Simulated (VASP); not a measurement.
A run of VASP 6.6.1 is set up as follows.

INCAR

```
  PREC = Accurate
  ENCUT = 400
  EDIFF = 1E-6
  ISMEAR = 1
  SIGMA = 0.1
  LREAL = Auto
  LASPH = True
  NELM = 120
  ALGO = Normal
  ISIF = 2
  LWAVE = False
  LCHARG = True
  GGA = PE
  LELF = True
  LVHAR = True
  NBANDS = 78
  GGA_COMPAT = False
```

Contents of KPOINTS:

```
regular mesh
0
Gamma
  1 1 1
```

The input POSCAR:

```
Al36H
1.0
    0.0000000000      6.0583944000      6.0583944000
    6.0583944000      0.0000000000      6.0583944000
    8.0778592000      8.0778592000      0.0000000000
Al H
36 1
Direct
    0.0011425469      0.0007416156      0.0008909539
    0.0049930721      0.0047685902      0.2481823402
    0.0031059384      0.0028765047      0.4955065322
    0.0018342319      0.0013619945      0.7478777917
    0.0007148759      0.3250204378      0.0068041542
    0.0010833728      0.3321004489      0.2498831002
   -0.0047617402      0.3340734139      0.4984004302
    0.0037148456      0.3280313015      0.7484999243
    0.0025070174      0.6663099550      0.0017119016
    0.0013481295      0.6712685295      0.2475524084
    0.0035604318      0.6725546788      0.4948749911
    0.0044310420      0.6697984205      0.7453550317
    0.3255578739      0.0004251952      0.0066484199
    0.3324276808      0.0006381229      0.2500079477
    0.3343667259     -0.0053359847      0.4985211305
    0.3285253268      0.0032478902      0.7484487969
    0.3358778524      0.3355218175      0.0016337868
    0.3332212079      0.3326372248      0.2457599781
    0.3227913818      0.3221245385      0.4944868933
    0.3232792173      0.3231103607      0.7732495511
    0.3274724075      0.6728477433     -0.0003141922
    0.3336448350      0.6662552375      0.2507649552
    0.3374034216      0.6742935059      0.4960256054
    0.3355056416      0.6720418367      0.7455667833
    0.6666714369      0.0022305415      0.0017188341
    0.6715057211      0.0009564415      0.2477459003
    0.6732091427      0.0032686053      0.4947307698
    0.6701789669      0.0041543185      0.7451616017
    0.6732987704      0.3269769792     -0.0002552038
    0.6666602128      0.3332664344      0.2508591014
    0.6749733065      0.3370104957      0.4959027387
    0.6722713530      0.3354345831      0.7454357461
    0.6693718223      0.6689730368     -0.0033477310
    0.6645618846      0.6640543244      0.2531721523
    0.6712530138      0.6706724970      0.4968005013
    0.6705178356      0.6703039175      0.7469752011
    0.3822595307      0.3821816222      0.5897354586
```

Potentials or basis: VASP PAW PBE potentials, release 64 (Al, H).

The run is started by

```bash
$ cat potpaw_PBE.64/Al/POTCAR potpaw_PBE.64/H/POTCAR > POTCAR
$ mpirun -np 1 vasp_gam > vasp.out
```

Task: Estimate the pressure.

Result: 1.0 GPa.

Task: What does it give for the band gap on the k mesh?

Result: Zero (an odd number of electrons rules out a gap without spin polarisation).

Task: Predict the largest force.

Result: 0.031 eV/Å.

Forces in eV/Å, atoms in the order of the input:
```
Al   0.004  0.005 -0.001
Al  -0.006 -0.004 -0.001
Al   0.004  0.007  0.008
Al  -0.004 -0.006 -0.002
Al  -0.002  0.003  0.001
Al  -0.003 -0.002  0.008
Al  -0.001  0.004 -0.003
Al   0.001  0.000 -0.001
Al  -0.002  0.004 -0.001
Al  -0.001 -0.003  0.002
Al   0.006 -0.002 -0.006
Al   0.004 -0.003 -0.003
Al   0.006 -0.001  0.001
Al  -0.003 -0.006  0.007
Al   0.006  0.002 -0.001
Al   0.000 -0.001 -0.001
Al   0.005  0.005  0.016
Al   0.002 -0.002  0.009
Al  -0.022 -0.022 -0.002
Al   0.015  0.014 -0.011
Al  -0.013  0.009 -0.007
Al  -0.006  0.008  0.000
Al   0.002 -0.002 -0.002
Al  -0.002  0.005 -0.008
Al   0.001 -0.001 -0.004
Al  -0.005 -0.001  0.002
Al  -0.001  0.005 -0.012
Al   0.001  0.007  0.000
Al   0.011 -0.014 -0.006
Al   0.004 -0.008  0.001
Al  -0.001  0.002 -0.002
Al   0.003  0.003 -0.011
Al   0.001  0.002 -0.006
Al  -0.006 -0.008  0.000
Al   0.005  0.001 -0.004
Al  -0.003 -0.003  0.018
H    0.001  0.000  0.018
```

Caveat: the k points lie up to 0.90 Å⁻¹ apart, too coarse for converged energies and pressures of a metal.

Time and hardware: the PBE single point behind this (37 atoms in its input) took 1.7 min of wall time on one MPI rank of Intel Xeon 8481C. The host was shared with other jobs, which can slow a run.
